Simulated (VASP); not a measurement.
# Al3H2 (P-3m1) in VASP: a series of runs, part 2 of 2

VASP 6.6.1. Earlier steps stand in the parts before.

### Step 4. Single point, PBE (with an interstitial atom)

INCAR reads:

```
SYSTEM = Al3H2
ALGO = Normal ; EDIFF = 1E-6
ENCUT = 500 ; GGA = PE
GGA_COMPAT = .False. ; ISIF = 2
ISMEAR = 0 ; LASPH = .True.
LCHARG = .False. ; LREAL = .False.
LWAVE = .False. ; NBANDS = 14
NELM = 120 ; PREC = Accurate
SIGMA = 0.1
```

KPOINTS reads:

```
k-points
0
Gamma
  6 6 2
  0 0 0
```

POSCAR reads:

```
Al3H2
1.0
    2.8567066387      0.0000000000      0.0000000000
   -1.4283533194      2.4739805203      0.0000000000
    0.0000000000      0.0000000000      8.4519029548
Al H
3 2
Direct
    0.0000000000      0.0000000000      0.0000000000
    0.3333333333      0.6666666667      0.3676006823
    0.6666666667      0.3333333333      0.6323993177
    0.0000000000      0.0000000000      0.7848926480
    0.0000000000      0.0000000000      0.2151073520
```

Potentials or basis: VASP PAW PBE potentials, release 64 (Al, H).

Run with:

```sh
cat potpaw_PBE.64/Al/POTCAR potpaw_PBE.64/H/POTCAR > POTCAR
mpirun -np 1 vasp_std > vasp.out
```

OUTCAR:

```text
SYSTEM = Al3H2
   EDIFF = 1E-6
   ENCUT = 500
   GGA = PE
   ISIF = 2
   ISMEAR = 0
   LASPH = .True.
   LREAL = .False.
   NELM = 120
   PREC = Accurate

 ion  position               nearest neighbor table
   1  0.000  0.000  0.000-   4 1.82   5 1.82
   2  0.333  0.667  0.368-   5 2.09   5 2.09   5 2.09   3 2.78   3 2.78   3 2.78
   3  0.667  0.333  0.632-   4 2.09   4 2.09   4 2.09   2 2.78   2 2.78   2 2.78
   4  0.000  0.000  0.785-   1 1.82   3 2.09   3 2.09   3 2.09
   5  0.000  0.000  0.215-   1 1.82   2 2.09   2 2.09   2 2.09

  LATTYP: Found a hexagonal cell.
 ALAT       =     2.8567066387
 C/A-ratio  =     2.9586177454

  Lattice vectors:

 A1 = (   2.8567066387,   0.0000000000,   0.0000000000)
 A2 = (  -1.4283533194,   2.4739805203,   0.0000000000)
 A3 = (   0.0000000000,   0.0000000000,   8.4519029548)

Analysis of symmetry for initial positions (statically):
=====================================================================
 Subroutine PRICEL returns:
[... 183 lines left out ...]
      8      16.8653      0.00000
      9      17.6918      0.00000
     10      17.6918      0.00000
     11      17.7837      0.00000
     12      17.8000      0.00000
     13      17.8000      0.00000
     14      19.4601      0.00000
[... 207 lines left out ...]
      1       1.0491      2.00000
      2       1.1674      2.00000
      3       3.9639      2.00000
      4       3.9639      2.00000
      5       5.1141      2.00000
      6       5.1141      2.00000
      7       6.0383      2.00000
      8       7.7695      0.00000
      9       8.1428      0.00000
     10       8.1428      0.00000
     11       9.5141      0.00000
     12       9.5141      0.00000
     13      13.6538      0.00000
     14      14.6510      0.00000

------------------------ aborting loop because EDIFF is reached ----------------------------------------

  FORCE on cell =-STRESS in cart. coord.  units (eV):
  Direction    XX          YY          ZZ          XY          YZ          ZX
  --------------------------------------------------------------------------------------
  -------------------------------------------------------------------------------------
  Total       -0.0494720     -0.0494720     -0.0771092      0.0000000     -0.0000000     -0.0000000
  in kB       -1.3269459     -1.3269459     -2.0682365      0.0000000     -0.0000000     -0.0000000
  external PRESSURE =      -1.5740428 kB  Pullay stress =       0.0000000 kB

 VOLUME and BASIS-vectors are now :
 -----------------------------------------------------------------------------
  energy-cutoff  :      500.00
  volume of cell :       59.73
      direct lattice vectors                 reciprocal lattice vectors
     2.856706639  0.000000000  0.000000000     0.350053445  0.202103451  0.000000000
    -1.428353319  2.473980520  0.000000000     0.000000000  0.404206901  0.000000000
     0.000000000  0.000000000  8.451902955     0.000000000  0.000000000  0.118316550

 POSITION                                       TOTAL-FORCE (eV/Angst)
 -----------------------------------------------------------------------------------
      0.00000      0.00000      0.00000        -0.000000      0.000000      0.000000
     -0.00000      1.64932      3.10693        -0.000000      0.000000     -0.011930
      1.42835      0.82466      5.34498         0.000000      0.000000      0.011930
      0.00000      0.00000      6.63384        -0.000000      0.000000      0.005756
      0.00000      0.00000      1.81807         0.000000      0.000000     -0.005756
 -----------------------------------------------------------------------------------
    total drift:                               -0.000000     -0.000000      0.000000

  FREE ENERGIE OF THE ION-ELECTRON SYSTEM (eV)
  ---------------------------------------------------
  free  energy   TOTEN  =       -16.8108871916 eV

  energy  without entropy=      -16.8054023406  energy(sigma->0) =      -16.80814477
```

stdout:

```text
POSCAR found type information on POSCAR AlH
 POSCAR found :  2 types and       5 ions
 scaLAPACK will be used
 LDA part: xc-table for (Slater+PW92), standard interpolation
 POSCAR, INCAR and KPOINTS ok, starting setup
 FFT: planning ... GRIDC
 FFT: planning ... GRID_SOFT
 FFT: planning ... GRID
 WAVECAR not read
 entering main loop
```

Run time: 10 s. Hardware: 1 thread of Intel Xeon (Emerald Rapids), shared host; peak memory 0.17 GiB.

Results:

```
Free energy            : -16.8109 eV
Pressure               : -0.2 GPa
Largest force          : 0.012 eV/Å
Band gap on the k mesh : zero (an odd number of electrons rules out a gap without spin polarisation)
```

Forces on the atoms (eV/Å):
```
Al   0.000  0.000  0.000
Al   0.000  0.000 -0.012
Al   0.000  0.000  0.012
H    0.000  0.000  0.006
H    0.000  0.000 -0.006
```

Caveat: the k points lie up to 0.42 Å⁻¹ apart, too coarse for converged energies and pressures of a metal; the cell differs from its parent crystal (with an interstitial atom).

### Step 5. Summary

| cell | k mesh | gap on the mesh (eV) | pressure (GPa) | largest force (eV/Å) |
| --- | --- | --- | --- | --- |
| a = 2.825, b = 2.825, c = 11.433 Å, angles 90.0, 90.0, 120.0°, 5 atoms, atomic positions A | 12 × 12 × 4 | none | 0.2 | 0.01 |
| a = 2.802, b = 2.802, c = 11.592 Å, angles 90.0, 90.0, 120.0°, 5 atoms, atomic positions B | 6 × 6 × 2 | none | 0.0 | 0.02 |
| a = 2.857, b = 2.857, c = 8.452 Å, angles 90.0, 90.0, 120.0°, 5 atoms, atomic positions C | 6 × 6 × 2 | none | -0.2 | 0.01 |

Alike in all rows: task single point; level PBE; potentials or basis VASP PAW PBE potentials, release 64 (Al, H); no spin polarisation; cutoff (eV) 500; smearing gaussian 0.1 eV.

Caveats: some runs use coarse meshes.

Absolute energies hang on the potentials; compare differences alone.
